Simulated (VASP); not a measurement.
Wanted: the native input for a VASP 6.6.1 run.

```
Task                   : single point
Functional             : PBE
Potentials or basis    : VASP PAW PBE potentials, release 64 (Rb_sv, V_sv, S)
Cutoff                 : 520 eV
k mesh                 : 8 × 8 × 8
Occupations            : gaussian, width 0.1 eV
Spin                   : no spin polarisation
Dipole correction      : no
Further INCAR settings : ALGO = Normal; EDIFF = 1e-06; NBANDS = 28
```

The structure of RbVS3 lies in POSCAR:

```
RbVS3
1.0
    4.7212264899      0.0000000000      0.0000000000
    0.0000000000      4.7212264899      0.0000000000
    0.0000000000      0.0000000000      4.7212264899
Rb V S
1 1 3
Direct
    0.0000000000      0.0000000000      0.0000000000
    0.5000000000      0.5000000000      0.5000000000
    0.5000000000      0.5000000000      0.0000000000
    0.0000000000      0.5000000000      0.5000000000
    0.5000000000      0.0000000000      0.5000000000
```

The cell was generated, and may not be a known phase.

One way to write it, as run:

INCAR

```
PREC = Accurate ; ENCUT = 520
EDIFF = 1E-6 ; ISMEAR = 0
SIGMA = 0.1 ; LREAL = F
LASPH = T ; NELM = 100
ALGO = Normal ; ISIF = 2
LWAVE = F ; LCHARG = T
GGA = PE ; LELF = T
LVHAR = T ; NBANDS = 28
```

KPOINTS

```
regular mesh
0
Gamma
  8 8 8
```

Potentials or basis: VASP PAW PBE potentials, release 64 (Rb_sv, V_sv, S).

Launch:

```console
$ cat potpaw_PBE.64/Rb_sv/POTCAR potpaw_PBE.64/V_sv/POTCAR potpaw_PBE.64/S/POTCAR > POTCAR
$ mpirun -np 1 vasp_std > vasp.out
```

It gave:

```
Pressure               : 0.0 GPa
Band gap on the k mesh : zero (bands 20 and 21 overlap by 0.97 eV)
```

Caveat: the run has no spin polarisation.

Run time: 42 s on 1 thread of Intel(R) Xeon(R) 6975P-C (Granite Rapids) (shared host), peak memory 0.26 GiB.
